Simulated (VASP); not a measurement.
# Ti4Bi2Te (P-4m2) in VASP: relaxation of cell and atoms with PBE

Aim: the relaxation of cell and atoms of Ti4Bi2Te with PBE.

Program: VASP 6.6.1. These are calculated values, not measurements. Logs are shortened: lines on timing, memory, paths and dates and some standing lists are left out, and cuts for length are marked.

### Step 1. The cell of the first run

Symmetry: P-4m2, No. 115, tetragonal system. Conventional cell: a = 3.958 Å, b = 3.958 Å, c = 10.102 Å, α = 90.00°, β = 90.00°, γ = 90.00°. Ti (site symmetry -4m2) has 4 Ti at 2.80 Å and 4 Bi at 3.08 Å within 3.7 Å. Ti (site symmetry -4m2) has 4 Ti at 2.80 Å and 4 Bi at 3.08 Å within 3.7 Å. Within 3.4 Å of Ti (site symmetry 2mm) lie 2 Te at 2.60 Å and 4 Bi at 2.97 Å. Bi (site symmetry 2mm) has 8 Ti at 2.97 to 3.08 Å and 2 Te at 3.34 Å and 4 Bi at 3.96 Å within 4.0 Å. Within 3.4 Å of Te (site symmetry -4m2) lie 4 Ti at 2.60 Å and 4 Bi at 3.34 Å.

The cell was generated, and may not be a known phase.

### Step 2. Relaxation of cell and atoms, PBE

File INCAR:

```
  ALGO = Fast
  EDIFF = 1E-6
  EDIFFG = -0.08
  ENCUT = 600
  GGA = PE
  IBRION = 2
  ISIF = 3
  ISMEAR = 0
  LASPH = True
  LCHARG = False
  LREAL = False
  LWAVE = False
  NELM = 80
  NSW = 36
  PREC = Accurate
  SIGMA = 0.2
```

File KPOINTS:

```
k-points
0
Gamma
  4 4 2
```

File POSCAR:

```
Ti4Bi2Te
1.0
    3.9581510300      0.0000000000      0.0000000000
    0.0000000000      3.9581510300      0.0000000000
    0.0000000000      0.0000000000     10.1016221100
Ti Bi Te
4 2 1
Direct
    0.5000000000      0.5000000000      0.0000000000
    0.0000000000      0.0000000000      0.0000000000
    0.5000000000      0.0000000000      0.3331134900
    0.0000000000      0.5000000000      0.6668865100
    0.5000000000      0.0000000000      0.7658497700
    0.0000000000      0.5000000000      0.2341502300
    0.5000000000      0.5000000000      0.5000000000
```

Potentials or basis: VASP PAW PBE potentials, release 64 (Ti_sv, Bi_d, Te).

Command:

```bash
$ cat potpaw_PBE.64/Ti_sv/POTCAR potpaw_PBE.64/Bi_d/POTCAR potpaw_PBE.64/Te/POTCAR > POTCAR
$ mpirun -np 1 vasp_std > vasp.out
```

OUTCAR:

```text
EDIFF = 1E-6
   EDIFFG = -0.08
   ENCUT = 600
   GGA = PE
   IBRION = 2
   ISIF = 3
   ISMEAR = 0
   LASPH = True
   LREAL = False
   NELM = 80
   NSW = 36
   PREC = Accurate

 ion  position               nearest neighbor table
   1  0.500  0.500  0.000-   2 2.80   2 2.80   2 2.80   2 2.80   5 3.08   6 3.08   6 3.08   5 3.08

   2  0.000  0.000  0.000-   1 2.80   1 2.80   1 2.80   1 2.80   6 3.08   6 3.08   5 3.08   5 3.08

   3  0.500  0.000  0.333-   7 2.60   7 2.60   6 2.97   6 2.97   6 2.97   6 2.97
   4  0.000  0.500  0.667-   7 2.60   7 2.60   5 2.97   5 2.97   5 2.97   5 2.97
   5  0.500  0.000  0.766-   4 2.97   4 2.97   4 2.97   4 2.97   2 3.08   2 3.08   1 3.08   1 3.08
                             7 3.34   7 3.34
   6  0.000  0.500  0.234-   3 2.97   3 2.97   3 2.97   3 2.97   2 3.08   1 3.08   1 3.08   2 3.08
                             7 3.34   7 3.34
   7  0.500  0.500  0.500-   3 2.60   4 2.60   3 2.60   4 2.60   5 3.34   5 3.34   6 3.34   6 3.34

  LATTYP: Found a simple tetragonal cell.
 ALAT       =     3.9581510300
 C/A-ratio  =     2.5521062823

  Lattice vectors:

 A1 = (   3.9581510300,   0.0000000000,   0.0000000000)
 A2 = (   0.0000000000,   3.9581510300,   0.0000000000)
 A3 = (   0.0000000000,   0.0000000000,  10.1016221100)

Analysis of symmetry for initial positions (statically):
=====================================================================
 Subroutine PRICEL returns:
 Original cell was already a primitive cell.

 Routine SETGRP: Setting up the symmetry group for a
 simple tetragonal supercell.

 Subroutine GETGRP returns: Found  8 space group operations
 (whereof  8 operations were pure point group operations)
 out of a pool of 16 trial point group operations.

The static configuration has the point symmetry D_2d.

Analysis of symmetry for dynamics (positions and initial velocities):
=====================================================================
 Subroutine PRICEL returns:
 Original cell was already a primitive cell.

 Routine SETGRP: Setting up the symmetry group for a
 simple tetragonal supercell.

 Subroutine GETGRP returns: Found  8 space group operations
 (whereof  8 operations were pure point group operations)
 out of a pool of 16 trial point group operations.

The dynamic configuration has the point symmetry D_2d.

 Subroutine INISYM returns: Found  8 space group operations
 (whereof  8 operations are pure point group operations),
 and found     1 'primitive' translations

----------------------------------------------------------------------------------------

                                     Primitive cell

  volume of cell :     158.2617

  direct lattice vectors                    reciprocal lattice vectors
     3.958151030  0.000000000  0.000000000     0.252643215  0.000000000  0.000000000
     0.000000000  3.958151030  0.000000000     0.000000000  0.252643215  0.000000000
     0.000000000  0.000000000 10.101622110     0.000000000  0.000000000  0.098994002

  length of vectors
     3.958151030  3.958151030 10.101622110     0.252643215  0.252643215  0.098994002

  position of ions in fractional coordinates (direct lattice)
     0.500000000  0.500000000  0.000000000
     0.000000000  0.000000000  0.000000000
     0.500000000  0.000000000  0.333113490
     0.000000000  0.500000000  0.666886510
     0.500000000  0.000000000  0.765849770
     0.000000000  0.500000000  0.234150230
     0.500000000  0.500000000  0.500000000

  ion indices of the primitive-cell ions
   primitive index   ion index
                 1           1
                 2           2
                 3           3
                 4           4
                 5           5
                 6           6
                 7           7

----------------------------------------------------------------------------------------

 KPOINTS: k-points

Automatic generation of k-mesh.
 Grid dimensions read from file:
 generate k-points for:    4    4    2

 Generating k-lattice:

  Cartesian coordinates                     Fractional coordinates (reciprocal lattice)
     0.063160804  0.000000000  0.000000000     0.250000000  0.000000000  0.000000000
     0.000000000  0.063160804  0.000000000     0.000000000  0.250000000  0.000000000
     0.000000000  0.000000000  0.049497001     0.000000000  0.000000000  0.500000000

  Length of vectors
     0.063160804  0.063160804  0.049497001

  Shift w.r.t. Gamma in fractional coordinates (k-lattice)
     0.000000000  0.000000000  0.000000000

 Subroutine IBZKPT returns following result:
 ===========================================

 Found     12 irreducible k-points:

 Following reciprocal coordinates:
            Coordinates               Weight
  0.000000  0.000000  0.000000      1.000000
  0.250000  0.000000  0.000000      4.000000
  0.500000  0.000000  0.000000      2.000000
  0.250000  0.250000  0.000000      4.000000
  0.500000  0.250000  0.000000      4.000000
  0.500000  0.500000  0.000000      1.000000
  0.000000  0.000000  0.500000      1.000000
  0.250000  0.000000  0.500000      4.000000
  0.500000  0.000000  0.500000      2.000000
  0.250000  0.250000  0.500000      4.000000
  0.500000  0.250000  0.500000      4.000000
  0.500000  0.500000  0.500000      1.000000
   k-points           NKPTS =     12   k-points in BZ     NKDIM =     12   number of bands    NBANDS=     50
   number of dos      NEDOS =    301   number of ions     NIONS =      7
   total plane-waves  NPLWV =  86016
   dimension x,y,z NGX =    32 NGY =   32 NGZ =   84
   dimension x,y,z NGXF=    64 NGYF=   64 NGZF=  168
   ions per type =               4   2   1
   NGX,Y,Z   is equivalent  to a cutoff of  13.44, 13.44, 13.82 a.u.
   NGXF,Y,Z  is equivalent  to a cutoff of  26.88, 26.88, 27.65 a.u.
 SYSTEM =  unknown system
   PREC   = accura    normal or accurate (medium, high low for compatibility)
   ISTART =      0    job   : 0-new  1-cont  2-samecut
   ICHARG =      2    charge: 1-file 2-atom 10-const
   ISPIN  =      1    spin polarized calculation?
   LNONCOLLINEAR =      F non collinear calculations
   LSORBIT =      F    spin-orbit coupling
   LASPH  =      T    aspherical Exc in radial PAW
   ENCUT  =  600.0 eV  44.10 Ry    6.64 a.u.   7.91  7.91 20.18*2*pi/ulx,y,z
   NELM   =     80;   NELMIN=  2; NELMDL= -5     # of ELM steps
   EDIFF  = 0.1E-05   stopping-criterion for ELM
   LREAL  =      F    real-space projection
   EDIFFG = -.8E-01   stopping-criterion for IOM
   NSW    =     36    number of steps for IOM
   IBRION =      2    ionic relax: 0-MD 1-quasi-New 2-CG
   NFREE  =      1    steps in history (QN), initial steepest desc. (CG)
   ISIF   =      3    stress and relaxation
   ISYM   =      2    0-nonsym 1-usesym 2-fastsym
   POTIM  = 0.5000    time-step for ionic-motion
   TEBEG  =    0.0;   TEEND  =   0.0 temperature during run
   PSTRESS=    0.0 pullay stress
   NELECT =      84.0000    total number of electrons
   NUPDOWN=      -1.0000    fix difference up-down
   EMIN   =  10.00;   EMAX   =-10.00  energy-range for DOS
   EFERMI =   0.00;   METHOD = LEGACY
   ISMEAR =     0;   SIGMA  =   0.20  broadening in eV -4-tet -1-fermi 0-gaus
   EFERMI_NEDOS =   21; number of points for ismear=-14 and -15
   IALGO  =     68    algorithm
   IMIX   =      4    mixing-type and parameters
     AMIX     =   0.40;   BMIX     =  1.00
     AMIX_MAG =   1.60;   BMIX_MAG =  1.00
  volume/ion in A,a.u.               =      22.61       152.57
  Fermi-wavevector in a.u.,A,eV,Ry     =   1.325489  2.504810 23.904346  1.756920
  Thomas-Fermi vector in A             =   2.454946
   LORBIT       =      0    0 simple, 1 ext, 2 COOP (PROOUT), +10 PAW based schemes
   GGA     = PE    functional components
   LHFCALC =     F    Hartree Fock is set to
   AEXX    =    0.0000 exact exchange contribution
   IVDW    =     0    specifies the selected vdW correction
   LEPSILON=     F    determine dielectric tensor
   LRPA    =     F    only Hartree local field effects (RPA)
 conjugate gradient relaxation of ions
 non-spin polarized calculation
 RMM-DIIS sequential band-by-band and
 Gauss-broadening in eV      SIGMA  =   0.20
  energy-cutoff  :      600.00
  volume of cell :      158.26
 maximum number of plane-waves:      5316
 NGX is ok and might be reduce to    32

--------------------------------------- Ionic step        1  -------------------------------------------

 number of electron      83.9999986 magnetization

 Free energy of the ion-electron system (eV)
  ---------------------------------------------------
  ext. energy  EPLUGINS =         0.00000000
  ---------------------------------------------------
  free energy    TOTEN  =       -42.35596661 eV

  energy without entropy =      -42.26362138  energy(sigma->0) =      -42.30979400

------------------------ aborting loop EDIFF was not reached (unconverged)  ----------------------------

  FORCE on cell =-STRESS in cart. coord.  units (eV):
  Direction    XX          YY          ZZ          XY          YZ          ZX
  --------------------------------------------------------------------------------------
  -------------------------------------------------------------------------------------
  Total        0.5924540      0.5924540      3.6692171      0.0000000      0.0000000      0.0000000
  in kB        5.9977637      5.9977637     37.1456656      0.0000000      0.0000000      0.0000000
  external PRESSURE =      16.3803977 kB  Pullay stress =       0.0000000 kB
[... 104 lines left out ...]
  FREE ENERGIE OF THE ION-ELECTRON SYSTEM (eV)
  ---------------------------------------------------
  free  energy   TOTEN  =       -43.1335252618 eV

  energy  without entropy=      -42.9861981255  energy(sigma->0) =      -43.05986169

[... ionic steps 4 to 8 ...]

--------------------------------------- Ionic step        9  -------------------------------------------

 number of electron      83.9999979 magnetization

------------------------ aborting loop because EDIFF is reached ----------------------------------------

  FORCE on cell =-STRESS in cart. coord.  units (eV):
  Direction    XX          YY          ZZ          XY          YZ          ZX
  --------------------------------------------------------------------------------------
  -------------------------------------------------------------------------------------
  Total       -0.4687761     -0.4687761     -0.8580420      0.0000000     -0.0000000      0.0000000
  in kB       -4.7439042     -4.7439042     -8.6831842      0.0000000     -0.0000000      0.0000000
  external PRESSURE =      -6.0569975 kB  Pullay stress =       0.0000000 kB
[... 67 lines left out ...]
  energy  without entropy=      -43.4075250205  energy(sigma->0) =      -43.48400591

--------------------------------------- Ionic step       11  -------------------------------------------

 number of electron      83.9999979 magnetization

 Free energy of the ion-electron system (eV)
  ---------------------------------------------------
  ext. energy  EPLUGINS =         0.00000000
  ---------------------------------------------------
  free energy    TOTEN  =       -43.56366464 eV

  energy without entropy =      -43.40958106  energy(sigma->0) =      -43.48662285

 E-fermi :   8.4303     XC(G=0): -10.7605

 val. band max:        8.4070187753   @ k =   0.5000   0.0000   0.0000
 cond. band min:       8.4344688540   @ k =   0.5000   0.2500   0.5000
 fundamental gap:      0.0274500787
 Fermi energy:         8.4303395059

 k-point     1 :       0.0000    0.0000    0.0000
  band No.  band energies     occupation
      1     -49.1104      2.00000
      2     -49.1104      2.00000
      3     -48.3745      2.00000
      4     -48.2388      2.00000
      5     -25.4233      2.00000
      6     -25.4233      2.00000
[... 659 lines left out ...]
  FREE ENERGIE OF THE ION-ELECTRON SYSTEM (eV)
  ---------------------------------------------------
  free  energy   TOTEN  =       -43.5636646353 eV

  energy  without entropy=      -43.4095810649  energy(sigma->0) =      -43.48662285

 reached required accuracy - stopping structural energy minimisation
```

It took 37 min on 1 thread of Intel Xeon 6975P-C (Granite Rapids), shared host; peak memory 0.38 GiB.

Results:

* Free energy: -43.5637 eV
* Relaxed volume: 22.49 Å³/atom
* Relaxed cell: a = 3.938 Å, b = 3.938 Å, c = 10.152 Å, α = 90.00°, β = 90.00°, γ = 90.00°
* Space group after relaxing (to 0.1 Å): P-4m2 (No. 115)
* Energy gained by relaxing: 172.5 meV/atom
* Ionic steps: 11
* Pressure after relaxing: -0.2 GPa
* Largest force after relaxing: 0.056 eV/Å
* Band gap on the k mesh: zero (bands 42 and 43 overlap by 0.59 eV)

Forces on the atoms (eV/Å):
```
Ti   0.000  0.000  0.000
Ti   0.000  0.000  0.000
Ti   0.000  0.000 -0.055
Ti   0.000  0.000  0.055
Bi   0.000  0.000 -0.056
Bi   0.000  0.000  0.056
Te   0.000  0.000  0.000
```

The path:
```tsv
step	energy change (eV)	largest force (eV/Å)	pressure (GPa)	volume (Å³)
1	0.0000	2.4318	1.64	158.26
2	-0.5892	1.3446	-2.30	163.59
3	-0.7776	0.7397	-4.86	168.42
4	-1.1292	0.3739	-0.02	156.83
5	-1.1368	0.2899	1.08	154.94
6	-1.1830	0.1488	0.85	155.54
7	-1.1980	0.1648	0.70	156.01
8	-1.1988	0.2171	0.65	156.13
9	-1.2039	0.0788	-0.61	158.32
10	-1.2045	0.1141	-0.26	157.76
11	-1.2077	0.0562	-0.17	157.42
```

Final structure:
```cif
data_structure
_symmetry_space_group_name_H-M 'P 1'
_symmetry_Int_Tables_number 1
_cell_length_a 3.9379
_cell_length_b 3.9379
_cell_length_c 10.1517
_cell_angle_alpha 90.000
_cell_angle_beta 90.000
_cell_angle_gamma 90.000
_cell_volume 157.42
loop_
_atom_site_label
_atom_site_type_symbol
_atom_site_fract_x
_atom_site_fract_y
_atom_site_fract_z
_atom_site_occupancy
Ti1 Ti 0.50000 0.50000 0.00000 1
Ti2 Ti 0.00000 0.00000 0.00000 1
Ti3 Ti 0.50000 0.00000 0.29382 1
Ti4 Ti 0.00000 0.50000 0.70618 1
Bi1 Bi 0.50000 0.00000 0.78829 1
Bi2 Bi 0.00000 0.50000 0.21171 1
Te1 Te 0.50000 0.50000 0.50000 1
```

Caveat: the k points lie up to 0.40 Å⁻¹ apart in the final cell, too coarse for converged energies and pressures of a metal; spin-orbit coupling is left out, which moves the levels of the heavy elements; the relaxation stopped at a loose force limit of 0.08 eV/Å, so its end isn't a converged minimum.

The gap in the log of VASP goes by the Fermi energy; the results here count the filled bands.